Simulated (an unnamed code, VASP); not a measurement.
This is a calculation of TiO2 for the unnamed code.

Contents of input.yaml:

```yaml
crystal:
  lattice:
    - [2.9682645463, 0.0, 0.0]
    - [0.0002080834, 4.7076067549, 0.0]
    - [1.4835696211, 0.242353462, 7.0834647979]
  atoms:
    - { symbol: Ti, position: [0.00337187, 0.00038881, 0.00070319] }
    - { symbol: Ti, position: [0.34464021, 0.48025965, 0.31695987] }
    - { symbol: Ti, position: [0.66170814, 0.52047436, 0.68449636] }
    - { symbol: O, position: [0.44003816, 0.18543769, 0.1285388] }
    - { symbol: O, position: [0.77792634, 0.29772875, 0.45187807] }
    - { symbol: O, position: [0.10123624, 0.30895342, 0.80624322] }
    - { symbol: O, position: [0.90649721, 0.69183699, 0.19517157] }
    - { symbol: O, position: [0.22940715, 0.70300728, 0.54951473] }
    - { symbol: O, position: [0.56802567, 0.81530006, 0.87282718] }
hamiltonian:
  xc: pbe
  pseudopotentials: { kind: paw }
kpoints:
  mp_grid: { grid: [9, 6, 4] }
scf:
  occupations: { method: fermi_dirac, width: 0.05 }
output:
  forces: true
  stress: true
  eigenvalues: true
relax:
  f_tol: 0.01
  max_steps: 40
  cell: { stress_tol: 0.05 }
```

Potentials or basis: unnamed-code PAW.

Run with:

```bash
$ dft run input.yaml --threads 4 --pin off --max-ram 11264MiB --backend cpu --events-out ev --progress --plain --runs-dir out
```

Problem. Set up the same calculation for VASP 6.6.1. Potentials there: VASP PAW PBE potentials, release 64 (Ti_sv, O).

Solution. As run (the cutoff follows the program's own potentials):

File INCAR:

```
PREC     = Accurate       # precision mode
ENCUT    = 600            # plane-wave cutoff, eV
EDIFF    = 1E-6           # SCF threshold, eV
ISMEAR   = -1             # smearing method
SIGMA    = 0.05           # smearing width, eV
LREAL    = False          # projectors in reciprocal space
LASPH    = True           # aspherical terms in the spheres
NELM     = 80             # most SCF steps
ALGO     = Normal         # electronic algorithm
ISIF     = 3              # what is computed and relaxed
LWAVE    = False          # write WAVECAR
LCHARG   = False          # write CHGCAR
GGA      = PE             # functional
IBRION   = 2              # ionic algorithm
NSW      = 60             # ionic steps
EDIFFG   = -0.01          # ionic threshold
KPAR     = 2
```

KPOINTS

```
regular mesh
0
Gamma
  9 6 4
```

The input POSCAR:

```
TiO2
1.0
    2.9682645463      0.0000000000      0.0000000000
    0.0002080834      4.7076067549      0.0000000000
    1.4835696211      0.2423534620      7.0834647979
Ti O
3 6
Direct
    0.0033718700      0.0003888100      0.0007031900
    0.3446402100      0.4802596500      0.3169598700
    0.6617081400      0.5204743600      0.6844963600
    0.4400381600      0.1854376900      0.1285388000
    0.7779263400      0.2977287500      0.4518780700
    0.1012362400      0.3089534200      0.8062432200
    0.9064972100      0.6918369900      0.1951715700
    0.2294071500      0.7030072800      0.5495147300
    0.5680256700      0.8153000600      0.8728271800
```

Potentials or basis: VASP PAW PBE potentials, release 64 (Ti_sv, O).

Command:

```console
$ cat potpaw_PBE.64/Ti_sv/POTCAR potpaw_PBE.64/O/POTCAR > POTCAR
$ mpirun -np 2 vasp_std > vasp.out
```

Both were run:

|  | VASP | unnamed code | unnamed code less VASP |
| --- | --- | --- | --- |
| gap on the k mesh at the Fermi level, each at its own relaxed structure (eV) | 2.21 | 2.32 | +0.108 |
| relaxed volume (Å³/atom) | 11.26 | 11.26 | -0.001 |
| relaxed length of the cell vector where the two differ most in proportion (Å) | 4.780 | 4.777 | -0.0027 |

Noted on the unnamed code's run: odd divisions of the mesh miss points on the zone boundary, where band edges often lie, so the gap on the mesh can be too wide; the plane-wave basis is chosen anew once the cell has moved, so the energies of steps on either side of that aren't comparable.

Cost of the runs:

- unnamed code: 5.9 min of wall time on 4 threads of an Arm Neoverse V1, started by `dft run input.yaml --threads 4 --pin off --max-ram 11264MiB --backend cpu --events-out ev --progress --plain --runs-dir out`.

Each run was timed once on a host shared with other jobs, which can slow it. The unnamed code's time covers its whole relaxation, of 25 steps. The unnamed code was a development build.
